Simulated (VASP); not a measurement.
# B3As (Pm-3m) in VASP: a series of runs

Runs on B3As. Level: PBE. Tasks: single point, relaxation of cell and atoms.

All numbers are computed with VASP 6.6.1; they aren't measurements. Logs are shortened: lines on timing, memory, paths and dates and some standing lists are left out, and cuts for length are marked.

## (1) The cell of the first run

The structure is cubic, space group Pm-3m (No. 221). Conventional cell: a = 3.379 Å, b = 3.379 Å, c = 3.379 Å, α = 90.00°, β = 90.00°, γ = 90.00°. B (site symmetry 4/mmm) has 8 B at 2.39 Å and 4 As at 2.39 Å within 3.2 Å. As (site symmetry m-3m) has 12 B at 2.39 Å within 3.2 Å.

The cell was generated, and may not be a known phase.

## (2) Single point, PBE

INCAR

```
  PREC = Accurate
  ENCUT = 500
  EDIFF = 1E-6
  ISMEAR = 0
  SIGMA = 0.1
  LREAL = F
  LASPH = T
  NELM = 120
  ALGO = Normal
  ISIF = 2
  LWAVE = F
  LCHARG = F
  GGA = PE
  NBANDS = 15
  GGA_COMPAT = F
```

KPOINTS

```
regular mesh
0
Gamma
  14 14 14
```

POSCAR

```
B3As
1.0
    3.3789818154      0.0000000000      0.0000000000
    0.0000000000      3.3789818154      0.0000000000
    0.0000000000      0.0000000000      3.3789818154
B As
3 1
Direct
    0.0000000000      0.5000000000      0.5000000000
    0.5000000000      0.0000000000      0.5000000000
    0.5000000000      0.5000000000      0.0000000000
    0.0000000000      0.0000000000      0.0000000000
```

Potentials or basis: VASP PAW PBE potentials, release 64 (B, As).

Run with:

```
> cat potpaw_PBE.64/B/POTCAR potpaw_PBE.64/As/POTCAR > POTCAR
> mpirun -np 1 vasp_std > vasp.out
```

OUTCAR:

```text
PREC = Accurate
   ENCUT = 500
   EDIFF = 1E-6
   ISMEAR = 0
   LREAL = F
   LASPH = T
   NELM = 120
   ISIF = 2
   GGA = PE

 ion  position               nearest neighbor table
   1  0.000  0.500  0.500-   4 2.39   4 2.39   4 2.39   4 2.39
   2  0.500  0.000  0.500-   4 2.39   4 2.39   4 2.39   4 2.39
   3  0.500  0.500  0.000-   4 2.39   4 2.39   4 2.39   4 2.39
   4  0.000  0.000  0.000-   1 2.39   2 2.39   3 2.39   1 2.39   2 2.39   1 2.39   3 2.39   1 2.39
                             2 2.39   3 2.39   2 2.39   3 2.39

  LATTYP: Found a simple cubic cell.
 ALAT       =     3.3789818154

  Lattice vectors:

 A1 = (   3.3789818154,   0.0000000000,   0.0000000000)
 A2 = (   0.0000000000,   3.3789818154,   0.0000000000)
 A3 = (   0.0000000000,   0.0000000000,   3.3789818154)

Analysis of symmetry for initial positions (statically):
=====================================================================
 Subroutine PRICEL returns:
 Original cell was already a primitive cell.

 Routine SETGRP: Setting up the symmetry group for a
 simple cubic supercell.

 Subroutine GETGRP returns: Found 48 space group operations
 (whereof 48 operations were pure point group operations)
 out of a pool of 48 trial point group operations.

The static configuration has the point symmetry O_h .

Analysis of symmetry for dynamics (positions and initial velocities):
=====================================================================
 Subroutine PRICEL returns:
 Original cell was already a primitive cell.

 Routine SETGRP: Setting up the symmetry group for a
 simple cubic supercell.

 Subroutine GETGRP returns: Found 48 space group operations
 (whereof 48 operations were pure point group operations)
 out of a pool of 48 trial point group operations.

The dynamic configuration has the point symmetry O_h .

 Subroutine INISYM returns: Found 48 space group operations
 (whereof 48 operations are pure point group operations),
 and found     1 'primitive' translations

----------------------------------------------------------------------------------------

                                     Primitive cell

  volume of cell :      38.5796

  direct lattice vectors                    reciprocal lattice vectors
     3.378981815  0.000000000  0.000000000     0.295947139  0.000000000  0.000000000
     0.000000000  3.378981815  0.000000000     0.000000000  0.295947139  0.000000000
     0.000000000  0.000000000  3.378981815     0.000000000  0.000000000  0.295947139

  length of vectors
     3.378981815  3.378981815  3.378981815     0.295947139  0.295947139  0.295947139

  position of ions in fractional coordinates (direct lattice)
     0.000000000  0.500000000  0.500000000
     0.500000000  0.000000000  0.500000000
     0.500000000  0.500000000  0.000000000
     0.000000000  0.000000000  0.000000000

  ion indices of the primitive-cell ions
   primitive index   ion index
                 1           1
                 2           2
                 3           3
                 4           4

----------------------------------------------------------------------------------------

 KPOINTS: regular mesh

Automatic generation of k-mesh.
 Grid dimensions read from file:
 generate k-points for:   14   14   14

 Generating k-lattice:

  Cartesian coordinates                     Fractional coordinates (reciprocal lattice)
     0.021139081  0.000000000  0.000000000     0.071428571  0.000000000  0.000000000
     0.000000000  0.021139081  0.000000000     0.000000000  0.071428571  0.000000000
     0.000000000  0.000000000  0.021139081     0.000000000  0.000000000  0.071428571

  Length of vectors
     0.021139081  0.021139081  0.021139081

  Shift w.r.t. Gamma in fractional coordinates (k-lattice)
     0.000000000  0.000000000  0.000000000

 Subroutine IBZKPT returns following result:
 ===========================================

 Found    120 irreducible k-points:

 Following reciprocal coordinates:
            Coordinates               Weight
  0.000000  0.000000  0.000000      1.000000
  0.071429  0.000000  0.000000      6.000000
  0.142857  0.000000  0.000000      6.000000
  0.214286  0.000000  0.000000      6.000000
  0.285714  0.000000  0.000000      6.000000
  0.357143  0.000000  0.000000      6.000000
[... 16 lines left out ...]
  0.285714  0.214286  0.000000     24.000000
  0.357143  0.214286  0.000000     24.000000
 [... further k-points ...]
   k-points           NKPTS =    120   k-points in BZ     NKDIM =    120   number of bands    NBANDS=     15
   number of dos      NEDOS =    301   number of ions     NIONS =      4
   total plane-waves  NPLWV =  21952
   dimension x,y,z NGX =    28 NGY =   28 NGZ =   28
   dimension x,y,z NGXF=    56 NGYF=   56 NGZF=   56
   ions per type =               3   1
   NGX,Y,Z   is equivalent  to a cutoff of  13.78, 13.78, 13.78 a.u.
   NGXF,Y,Z  is equivalent  to a cutoff of  27.55, 27.55, 27.55 a.u.
 SYSTEM =  unknown system
   PREC   = accura    normal or accurate (medium, high low for compatibility)
   ISTART =      0    job   : 0-new  1-cont  2-samecut
   ICHARG =      2    charge: 1-file 2-atom 10-const
   ISPIN  =      1    spin polarized calculation?
   LNONCOLLINEAR =      F non collinear calculations
   LSORBIT =      F    spin-orbit coupling
   LASPH  =      T    aspherical Exc in radial PAW
   ENCUT  =  500.0 eV  36.75 Ry    6.06 a.u.   6.16  6.16  6.16*2*pi/ulx,y,z
   NELM   =    120;   NELMIN=  2; NELMDL= -5     # of ELM steps
   EDIFF  = 0.1E-05   stopping-criterion for ELM
   LREAL  =      F    real-space projection
   EDIFFG = 0.1E-04   stopping-criterion for IOM
   NSW    =      0    number of steps for IOM
   IBRION =     -1    ionic relax: 0-MD 1-quasi-New 2-CG
   NFREE  =      0    steps in history (QN), initial steepest desc. (CG)
   ISIF   =      2    stress and relaxation
   ISYM   =      2    0-nonsym 1-usesym 2-fastsym
   POTIM  = 0.5000    time-step for ionic-motion
   TEBEG  =    0.0;   TEEND  =   0.0 temperature during run
   PSTRESS=    0.0 pullay stress
   NELECT =      14.0000    total number of electrons
   NUPDOWN=      -1.0000    fix difference up-down
   EMIN   =  10.00;   EMAX   =-10.00  energy-range for DOS
   EFERMI =   0.00;   METHOD = LEGACY
   ISMEAR =     0;   SIGMA  =   0.10  broadening in eV -4-tet -1-fermi 0-gaus
   EFERMI_NEDOS =   21; number of points for ismear=-14 and -15
   IALGO  =     38    algorithm
   IMIX   =      4    mixing-type and parameters
     AMIX     =   0.40;   BMIX     =  1.00
     AMIX_MAG =   1.60;   BMIX_MAG =  1.00
  volume/ion in A,a.u.               =       9.64        65.09
  Fermi-wavevector in a.u.,A,eV,Ry     =   1.167701  2.206635 18.551893  1.363526
  Thomas-Fermi vector in A             =   2.304198
   LORBIT       =      0    0 simple, 1 ext, 2 COOP (PROOUT), +10 PAW based schemes
   GGA     = PE    functional components
   LHFCALC =     F    Hartree Fock is set to
   AEXX    =    0.0000 exact exchange contribution
   IVDW    =     0    specifies the selected vdW correction
   LEPSILON=     F    determine dielectric tensor
   LRPA    =     F    only Hartree local field effects (RPA)
 non-spin polarized calculation
 Gauss-broadening in eV      SIGMA  =   0.10
  energy-cutoff  :      500.00
  volume of cell :       38.58
 maximum number of plane-waves:       996
 NGX is ok and might be reduce to    28

 number of electron      14.0000002 magnetization

 Free energy of the ion-electron system (eV)
  ---------------------------------------------------
  ext. energy  EPLUGINS =         0.00000000
  ---------------------------------------------------
  free energy    TOTEN  =       -16.92024302 eV

  energy without entropy =      -16.91356796  energy(sigma->0) =      -16.91690549

 E-fermi :   8.0596     XC(G=0): -11.8632

 val. band max:        8.0369656577   @ k =   0.2857   0.1429   0.1429
 cond. band min:       8.0612496514   @ k =   0.2857   0.2143   0.1429
 fundamental gap:      0.0242839936
 Fermi energy:         8.0595532502

 k-point     1 :       0.0000    0.0000    0.0000
  band No.  band energies     occupation
      1      -8.7754      2.00000
      2       2.1007      2.00000
      3       2.1007      2.00000
      4       2.1007      2.00000
      5       3.8775      2.00000
      6       5.4787      2.00000
      7       5.4787      2.00000
      8      11.2829      0.00000
      9      11.2829      0.00000
     10      11.2829      0.00000
     11      12.2622      0.00000
     12      12.2622      0.00000
     13      12.2622      0.00000
     14      18.9395      0.00000
     15      18.9395      0.00000

 k-point     2 :       0.0714    0.0000    0.0000
  band No.  band energies     occupation
      1      -8.7188      2.00000
      2       1.3722      2.00000
      3       2.1650      2.00000
      4       2.1650      2.00000
      5       4.2142      2.00000
      6       5.5211      2.00000
      7       6.0086      2.00000
      8      11.1090      0.00000
      9      11.1090      0.00000
     10      11.1230      0.00000
     11      12.0410      0.00000
     12      12.1343      0.00000
     13      12.1343      0.00000
     14      18.7671      0.00000
     15      18.7672      0.00000
[... 365 lines left out ...]
      3      -0.1330      2.00000
      4       3.6972      2.00000
      5       4.9177      2.00000
      6       6.0845      2.00000
      7       8.8280      0.00000
      8       9.3078      0.00000
      9      10.4535      0.00000
     10      10.4652      0.00000
     11      10.5784      0.00000
     12      11.7750      0.00000
     13      12.9093      0.00000
     14      14.9348      0.00000
     15      14.9651      0.00000

 k-point    24 :       0.3571    0.2143    0.0000
  band No.  band energies     occupation
      1      -6.9457      2.00000
      2      -2.8018      2.00000
      3       0.3492      2.00000
      4       3.8823      2.00000
      5       4.2569      2.00000
      6       6.4678      2.00000
      7       7.7816      1.99992
      8       9.0192      0.00000
      9      10.4653      0.00000
     10      10.9499      0.00000
     11      11.2575      0.00000
     12      12.5627      0.00000
     13      13.1571      0.00000
     14      14.0057      0.00000
     15      14.3153      0.00000

 [... further k-points ...]

------------------------ aborting loop because EDIFF is reached ----------------------------------------

  FORCE on cell =-STRESS in cart. coord.  units (eV):
  Direction    XX          YY          ZZ          XY          YZ          ZX
  --------------------------------------------------------------------------------------
  -------------------------------------------------------------------------------------
  Total        0.0780946      0.0780946      0.0780946     -0.0000000      0.0000000      0.0000000
  in kB        3.2432033      3.2432033      3.2432033     -0.0000000      0.0000000      0.0000000
  external PRESSURE =       3.2432033 kB  Pullay stress =       0.0000000 kB

 VOLUME and BASIS-vectors are now :
 -----------------------------------------------------------------------------
  energy-cutoff  :      500.00
  volume of cell :       38.58
      direct lattice vectors                 reciprocal lattice vectors
     3.378981815  0.000000000  0.000000000     0.295947139  0.000000000  0.000000000
     0.000000000  3.378981815  0.000000000     0.000000000  0.295947139  0.000000000
     0.000000000  0.000000000  3.378981815     0.000000000  0.000000000  0.295947139

 POSITION                                       TOTAL-FORCE (eV/Angst)
 -----------------------------------------------------------------------------------
      0.00000      1.68949      1.68949         0.000000      0.000000      0.000000
      1.68949      0.00000      1.68949         0.000000      0.000000      0.000000
      1.68949      1.68949      0.00000         0.000000      0.000000      0.000000
      0.00000      0.00000      0.00000         0.000000      0.000000      0.000000
 -----------------------------------------------------------------------------------
    total drift:                                0.000000      0.000000      0.000000

  FREE ENERGIE OF THE ION-ELECTRON SYSTEM (eV)
  ---------------------------------------------------
  free  energy   TOTEN  =       -16.9202430223 eV

  energy  without entropy=      -16.9135679577  energy(sigma->0) =      -16.91690549
```

Run time: 40 s. Hardware: 1 thread of Intel Xeon (Emerald Rapids), shared host; peak memory 0.2 GiB.

What came out:

* Free energy: -16.9202 eV
* Pressure: 0.3 GPa
* Band gap on the k mesh: zero (bands 7 and 8 overlap by 7.27 eV)

(Continued in part 2 of 2.)

The gap in the log of VASP goes by the Fermi energy; the results here count the filled bands.